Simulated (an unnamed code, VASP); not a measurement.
## HfC: VASP beside the unnamed code

```
Hf C
1.0
     3.26367    0.00000    0.00000
    -1.63184    2.82642    0.00000
     0.00000    0.00000   15.90899
Hf C
6 6
Direct
  0.00000 0.00000 0.00000
  0.33333 0.66667 0.16694
  0.66667 0.33333 0.33306
  0.00000 0.00000 0.50000
  0.66667 0.33333 0.66694
  0.33333 0.66667 0.83306
  0.66667 0.33333 0.08481
  0.00000 0.00000 0.25000
  0.33333 0.66667 0.41519
  0.33333 0.66667 0.58481
  0.00000 0.00000 0.75000
  0.66667 0.33333 0.91519
```

Alike in both runs: functional PBEsol; k mesh 12 × 12 × 3; occupations gaussian, width 0.1 eV; no spin polarisation.

The unnamed code relaxed the structure, and its values are those at the end. VASP's run is a single point on that final structure, the one shown.

|  | VASP | unnamed code |
| --- | --- | --- |
| version | VASP 6.6.1 | unnamed code |
| potentials or method | VASP PAW PBE potentials, release 64 (Hf_pv, C) | scalar-relativistic, plane waves, PAW |
| plane-wave cutoff (eV) | 520 | 420 |
| valence electrons in the cell | 84 | 180 |

VASP gave:

| Item | Value |
| --- | --- |
| gap on the k mesh at the Fermi level (eV) | none |
| pressure (GPa) | -0.4 |
| rms of the force components (eV/Å) | 0.005 |

Question: What did the unnamed code give for the same quantities?

Answer: gap on the k mesh at the Fermi level (eV): none; pressure (GPa): 0.0; rms of the force components (eV/Å): 0.000.

VASP's potentials were made for PBE, not for PBEsol. A gap of «none» marks a metal or a gap that the smearing closes. VASP's potentials hold 84 valence electrons a cell and the unnamed code's 180, so a difference there can come from the potentials and not from the codes.

Spin-orbit coupling is off throughout.

How long it took:

|  | VASP | unnamed code |
| --- | --- | --- |
| wall time | not given | 6.0 min |
| run on | 1 core | 1 thread |
| processor | AMD EPYC 7R43 (Zen 3) | Arm Neoverse V1 |
| launch command | `mpirun -np 1 vasp_std > vasp.out` | `dft run input.yaml --threads 1 --pin off --max-ram 2560MiB --backend cpu --events-out ev --progress --plain --runs-dir out` |

Each time is that of a single run on a host shared with other jobs, which can slow it. The unnamed code's time covers its whole relaxation, of 6 steps. The unnamed code was a development build.
